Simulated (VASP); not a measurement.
The system is SnSe.

```
Sn Se
1.0
     4.45618    0.00000    0.00000
    -2.22809    3.85917    0.00000
     0.00000    0.00000    7.26944
Sn Se
2 2
Direct
  0.66667 0.33333 0.49995
  0.33333 0.66667 0.99995
  0.66667 0.33333 0.87591
  0.33333 0.66667 0.37591
```

The cell was generated, and may not be a known phase.

- Program: VASP 6.6.1
- Task: relaxation of cell and atoms
- Functional: PBE
- Potentials or basis: VASP PAW PBE potentials, release 64 (Sn_d, Se)
- Cutoff: 600 eV
- k mesh: 6 × 6 × 4
- Occupations: gaussian, width 0.1 eV
- Spin: no spin polarisation

At the start: pressure 9.7 GPa; volume 31.25 Å³/atom.

Question: How do energy, volume and symmetry change on relaxing?

Answer: Over 26 steps the energy falls by 254.5 meV/atom and the volume is 35.10 Å³/atom (+12.3 %); space group P6_3mc (No. 186, to 0.1 Å) before and after.

The path:
```tsv
step	energy change (eV)	largest force (eV/Å)	pressure (GPa)	volume (Å³)
1	0.0000	0.0879	9.69	125.01
2	-0.6805	0.0081	-1.65	162.42
3	-0.7288	0.0099	0.04	152.99
4	-0.7288	0.0103	-0.08	153.59
5	-0.7340	0.0455	-0.07	153.50
6	-0.7471	0.1671	0.01	153.20
7	-0.7489	0.4972	0.37	152.32
8	-0.7534	0.3121	0.15	152.81
9	-0.7564	0.3204	0.13	152.88
10	-0.7653	0.3468	0.07	153.06
11	-0.7822	0.4048	-0.04	153.38
12	-0.8062	0.5460	-0.20	153.77
13	-0.7428	0.9356	0.00	153.55
14	-0.8005	0.6327	-0.16	153.83
15	-0.8075	0.6217	-0.23	153.88
16	-0.8259	0.5903	-0.42	154.01
17	-0.8497	0.5325	-0.77	154.16
18	-0.8197	0.4206	-1.19	154.05
19	-0.8484	0.5287	-0.87	154.19
20	-0.8775	0.4493	-0.92	153.22
21	-0.9448	0.2460	-0.99	150.34
22	-1.0047	0.0122	-0.71	144.69
23	-1.0073	0.0430	-0.58	143.51
24	-1.0156	0.0009	-0.07	141.16
25	-1.0167	0.0183	0.17	140.12
26	-1.0181	0.0263	0.09	140.39
```

Final structure:
```cif
data_structure
_symmetry_space_group_name_H-M 'P 1'
_symmetry_Int_Tables_number 1
_cell_length_a 5.0956
_cell_length_b 5.0956
_cell_length_c 6.2434
_cell_angle_alpha 90.000
_cell_angle_beta 90.000
_cell_angle_gamma 120.000
_cell_volume 140.39
loop_
_atom_site_label
_atom_site_type_symbol
_atom_site_fract_x
_atom_site_fract_y
_atom_site_fract_z
_atom_site_occupancy
Sn1 Sn 0.66667 0.33333 0.46070 1
Sn2 Sn 0.33333 0.66667 0.96070 1
Se1 Se 0.66667 0.33333 0.91516 1
Se2 Se 0.33333 0.66667 0.41516 1
```

The PBE cell relaxation behind this (4 atoms in its input) took 33 min of wall time on one MPI rank of virtual AMD Turin. The command was `mpirun -np 1 vasp_std > vasp.out`. The host was shared, so the time is rough.
